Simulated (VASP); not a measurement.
# Al2Ru (I4/mmm) in VASP: notebook, part 2 of 2

VASP 6.6.1. The steps go on from the part before.

## (3) Single point, LDA, collinear spin, ferromagnetic start (12.25 Å³/atom)

This run uses another cell than the first one, of 12.25 Å³/atom.

Input file INCAR:

```
PREC = Accurate
ENCUT = 520
EDIFF = 1E-6
ISMEAR = 0
SIGMA = 0.15
LREAL = F
LASPH = T
NELM = 150
ALGO = Fast
ISIF = 2
LWAVE = F
LCHARG = F
ISPIN = 2
MAGMOM = 0 0 0.375
LORBIT = 11
NUPDOWN = 0.375
LMAXMIX = 4
GGA = CA
NBANDS = 21
```

Input file KPOINTS:

```
regular mesh
0
Gamma
  20 20 20
```

Input file POSCAR:

```
Al2Ru
1.0
   -1.5051732418      1.5051732418      4.0559750373
    1.5051732418     -1.5051732418      4.0559750373
    1.5051732418      1.5051732418     -4.0559750373
Al Ru
2 1
Direct
    0.6590860915      0.6590860915      0.0000000000
    0.3409139085      0.3409139085      0.0000000000
    0.0000000000      0.0000000000      0.0000000000
```

Potentials or basis: VASP PAW LDA potentials, release 64 (Al, Ru_pv).

Command:

```bash
cat potpaw_LDA.64/Al/POTCAR potpaw_LDA.64/Ru_pv/POTCAR > POTCAR
mpirun -np 1 vasp_std > vasp.out
```

OUTCAR:

```text
PREC = Accurate
   ENCUT = 520
   EDIFF = 1E-6
   ISMEAR = 0
   LREAL = F
   LASPH = T
   NELM = 150
   ISIF = 2
   ISPIN = 2
   LORBIT = 11
   NUPDOWN = 0.375
   GGA = CA

 ion  position               nearest neighbor table
   1  0.659  0.659  0.000-   3 2.49   3 2.49   3 2.49   3 2.49   2 2.58   2 2.59   2 2.59   2 2.59
                             2 2.59   3 2.77
   2  0.341  0.341  0.000-   3 2.49   3 2.49   3 2.49   3 2.49   1 2.58   1 2.59   1 2.59   1 2.59
                             1 2.59   3 2.77
   3  0.000  0.000  0.000-   2 2.49   1 2.49   1 2.49   1 2.49   1 2.49   2 2.49   2 2.49   2 2.49
                             1 2.77   2 2.77

  LATTYP: Found a body centered tetragonal cell.
 ALAT       =     3.0103464836
 C/A-ratio  =     2.6946898368

  Lattice vectors:

 A1 = (  -1.5051732418,   1.5051732418,   4.0559750373)
 A2 = (   1.5051732418,  -1.5051732418,   4.0559750373)
 A3 = (   1.5051732418,   1.5051732418,  -4.0559750373)

Analysis of symmetry for initial positions (statically):
=====================================================================
 Subroutine PRICEL returns:
 Original cell was already a primitive cell.

 Routine SETGRP: Setting up the symmetry group for a
 body centered tetragonal supercell.

 Subroutine GETGRP returns: Found 16 space group operations
 (whereof 16 operations were pure point group operations)
 out of a pool of 16 trial point group operations.

The static configuration has the point symmetry D_4h.

Analysis of symmetry for dynamics (positions and initial velocities):
=====================================================================
 Subroutine PRICEL returns:
 Original cell was already a primitive cell.

 Routine SETGRP: Setting up the symmetry group for a
 body centered tetragonal supercell.

 Subroutine GETGRP returns: Found 16 space group operations
 (whereof 16 operations were pure point group operations)
 out of a pool of 16 trial point group operations.

The dynamic configuration has the point symmetry D_4h.

Analysis of structural, dynamic, and magnetic symmetry:
=====================================================================
[... 156 lines left out ...]
  ext. energy  EPLUGINS =         0.00000000
  ---------------------------------------------------
  free energy    TOTEN  =       -20.75728525 eV

  energy without entropy =      -20.74518365  energy(sigma->0) =      -20.75123445

 E-fermi :  11.3288     XC(G=0): -12.6539

 val. band max:       12.5278732247   @ k =  -0.2500   0.3500   0.2000
 cond. band min:      11.3317442322   @ k =   0.4500   0.4500   0.0000
 fundamental gap:     -1.1961289924
 Fermi energy:        12.5286121146

 spin component 1

 k-point     1 :       0.0000    0.0000    0.0000
  band No.  band energies     occupation
      1     -30.4348      1.00000
      2     -30.4206      1.00000
      3     -30.4206      1.00000
      4       0.2737      1.00000
      5       5.9127      1.00000
      6       7.6032      1.00000
[... 565 lines left out ...]
     20      25.5995      0.00000
     21      26.8577      0.00000

 [... further k-points ...]

 spin component 2

 k-point     1 :       0.0000    0.0000    0.0000
  band No.  band energies     occupation
      1     -30.3400      1.00000
      2     -30.2880      1.00000
      3     -30.2880      1.00000
      4       0.3802      1.00000
      5       6.0152      1.00000
      6       7.7557      1.00000
[... 565 lines left out ...]
     20      25.6914      0.00000
     21      26.9871      0.00000

 [... further k-points ...]
[... 5 lines left out ...]
  --------------------------------------------------------------------------------------
  -------------------------------------------------------------------------------------
  Total        5.0619687      5.0619687      4.6137795      0.0000000     -0.0000000      0.0000000
  in kB      220.6489142    220.6489142    201.1125526      0.0000000     -0.0000000      0.0000000
  external PRESSURE =     214.1367936 kB  Pullay stress =       0.0000000 kB

 VOLUME and BASIS-vectors are now :
 -----------------------------------------------------------------------------
  energy-cutoff  :      520.00
  volume of cell :       36.76
      direct lattice vectors                 reciprocal lattice vectors
    -1.505173242  1.505173242  4.055975037     0.000000000  0.332187675  0.123274920
     1.505173242 -1.505173242  4.055975037     0.332187675  0.000000000  0.123274920
     1.505173242  1.505173242 -4.055975037     0.332187675  0.332187675  0.000000000

 POSITION                                       TOTAL-FORCE (eV/Angst)
 -----------------------------------------------------------------------------------
      0.00000      0.00000      5.34647        -0.000000     -0.000000      0.204180
      0.00000      0.00000      2.76548         0.000000      0.000000     -0.204180
      0.00000      0.00000      0.00000        -0.000000     -0.000000      0.000000
 -----------------------------------------------------------------------------------
    total drift:                                0.000000     -0.000000     -0.000000

  FREE ENERGIE OF THE ION-ELECTRON SYSTEM (eV)
  ---------------------------------------------------
  free  energy   TOTEN  =       -20.7572852476 eV

  energy  without entropy=      -20.7451836511  energy(sigma->0) =      -20.75123445

 total charge

# of ion       s       p       d       tot
------------------------------------------
    1        0.421   0.474   0.000   0.895
    2        0.421   0.474   0.000   0.895
    3        0.371   6.335   6.330  13.035
--------------------------------------------------
tot          1.213   7.282   6.330  14.825

 magnetization (x)

# of ion       s       p       d       tot
------------------------------------------
    1        0.006   0.018   0.000   0.025
    2        0.006   0.018   0.000   0.025
    3        0.003   0.020   0.160   0.182
--------------------------------------------------
tot          0.015   0.057   0.160   0.231
```

OSZICAR:

```text
N       E                     dE             d eps       ncg     rms          rms(c)
DAV:   1     0.134236162571E+03    0.13424E+03   -0.99528E+03 54108   0.871E+02
DAV:   2    -0.183542242900E+02   -0.15259E+03   -0.14696E+03 59633   0.261E+02
DAV:   3    -0.215460799680E+02   -0.31919E+01   -0.31695E+01 66982   0.383E+01
DAV:   4    -0.215637241464E+02   -0.17644E-01   -0.17639E-01 60984   0.317E+00
DAV:   5    -0.215639071917E+02   -0.18305E-03   -0.18304E-03 63411   0.324E-01    0.162E+01
RMM:   6    -0.210451555764E+02    0.51875E+00   -0.21225E+00 55572   0.944E+00    0.364E+00
RMM:   7    -0.208097643099E+02    0.23539E+00   -0.29492E-01 54510   0.347E+00    0.370E+00
RMM:   8    -0.207598257040E+02    0.49939E-01   -0.53988E-02 56817   0.150E+00    0.714E-01
RMM:   9    -0.207580776131E+02    0.17481E-02   -0.29811E-03 66228   0.369E-01    0.292E-01
RMM:  10    -0.207573287932E+02    0.74882E-03   -0.50563E-04 64550   0.155E-01    0.130E-01
RMM:  11    -0.207572851341E+02    0.43659E-04   -0.11657E-04 67493   0.748E-02    0.862E-02
RMM:  12    -0.207572839746E+02    0.11595E-05   -0.21849E-05 66275   0.334E-02    0.323E-02
RMM:  13    -0.207572852096E+02   -0.12350E-05   -0.48549E-06 60829   0.146E-02    0.756E-03
RMM:  14    -0.207572852476E+02   -0.38068E-07   -0.99211E-07 46641   0.642E-03
   1 F= -.20757285E+02 E0= -.20751234E+02  d E =-.121016E-01  mag=     0.3750
```

stdout:

```text
POSCAR found type information on POSCAR AlRu
 POSCAR found :  2 types and       3 ions
 scaLAPACK will be used
 LDA part: xc-table for (Slater(with rela. corr.)+CA(PZ))
 , standard interpolation
 POSCAR, INCAR and KPOINTS ok, starting setup
 FFT: planning ... GRIDC
 FFT: planning ... GRID_SOFT
 FFT: planning ... GRID
 WAVECAR not read
 entering main loop
```

Run time: 41 min. Hardware: 1 thread of Oxide Virtual Turin-like, shared host; peak memory 0.73 GiB.

Results:

```yaml
Free_energy: -20.7573 eV
Pressure: 21.4 GPa
Largest_force: 0.204 eV/Å
Net_moment: 0.38 μB per cell
Site_moments: Al +0.03; Ru +0.18 μB
Valence_electrons_inside_the_program's_atomic_spheres: Al 0.90; Ru 13.04
```

Forces on the atoms (eV/Å):
```
Al   0.000  0.000  0.204
Al   0.000  0.000 -0.204
Ru   0.000  0.000  0.000
```

Caveat: the cell stands under pressure; the total moment is fixed, so each spin has its own Fermi level and the state may be an excited one.

## (4) Single point, LDA, collinear spin, ferromagnetic start (14.48 Å³/atom)

This run uses another cell than the first one, of 14.48 Å³/atom.

Input file INCAR:

```
SYSTEM = Al2Ru
PREC = Accurate
ENCUT = 520
EDIFF = 1E-6
ISMEAR = 0
SIGMA = 0.15
LREAL = .False.
LASPH = .True.
NELM = 150
ALGO = Normal
ISIF = 2
LWAVE = .False.
LCHARG = .True.
ISPIN = 2
MAGMOM = 0 0 1.5
LORBIT = 11
NUPDOWN = 1.5
LMAXMIX = 4
GGA = CA
LVHAR = .True.
NBANDS = 21
KPAR = 4
```

Input file KPOINTS:

```
regular mesh
0
Gamma
  20 20 20
  0 0 0
```

Input file POSCAR:

```
Al2Ru
1.0
   -1.5913425759      1.5913425759      4.2881746664
    1.5913425759     -1.5913425759      4.2881746664
    1.5913425759      1.5913425759     -4.2881746664
Al Ru
2 1
Direct
    0.6590860915      0.6590860915      0.0000000000
    0.3409139085      0.3409139085      0.0000000000
    0.0000000000      0.0000000000      0.0000000000
```

Command:

```bash
cat potpaw_LDA.64/Al/POTCAR potpaw_LDA.64/Ru_pv/POTCAR > POTCAR
mpirun -np 4 vasp_std > vasp.out
```

It took 8.3 min on 4 MPI ranks of Oxide Virtual Turin-like, shared host; peak memory 0.83 GiB.

It converged, with:

```
Free energy                                           : -19.9711 eV
Pressure                                              : -6.6 GPa
Largest force                                         : 0.428 eV/Å
Net moment                                            : 1.50 μB per cell
Site moments                                          : Al +0.06; Ru +0.98 μB
Valence electrons inside the program's atomic spheres : Al 0.81; Ru 12.72
```

Forces on the atoms (eV/Å):
```
Al   0.000  0.000 -0.428
Al   0.000  0.000  0.428
Ru   0.000  0.000  0.000
```

Stress tensor (GPa, compression positive):
```
 -4.52   0.00   0.00
  0.00  -4.52   0.00
  0.00   0.00 -10.67
```

Caveat: the stress differs along the axes, from -11 to -5 GPa; the total moment is fixed, so each spin has its own Fermi level and the state may be an excited one.

## (5) Overview

```tsv
fixed moment (μB)	cell	pressure (GPa)	moment (μB)	largest force (eV/Å)
0.1875	a = 4.437 Å, angles 141.6, 141.6, 55.4°, 3 atoms	52.9	0.19	0.77
0.375	a = 4.581 Å, angles 141.6, 141.6, 55.4°, 3 atoms	21.4	0.38	0.20
1.5	a = 4.843 Å, angles 141.6, 141.6, 55.4°, 3 atoms	-6.6	1.50	0.43
```

Alike in all rows: task single point; level LDA; potentials or basis VASP PAW LDA potentials, release 64 (Al, Ru_pv); spin collinear, ferromagnetic start; k mesh 20 × 20 × 20; cutoff (eV) 520; smearing gaussian 0.15 eV.

Caveats: the total moment is fixed, so each spin has its own Fermi level and the state may be an excited one; the cell stands under pressure (at least some runs); the stress differs along the axes, from -11 to -5 GPa (at least some runs).

Absolute energies hang on the potentials; compare differences alone.
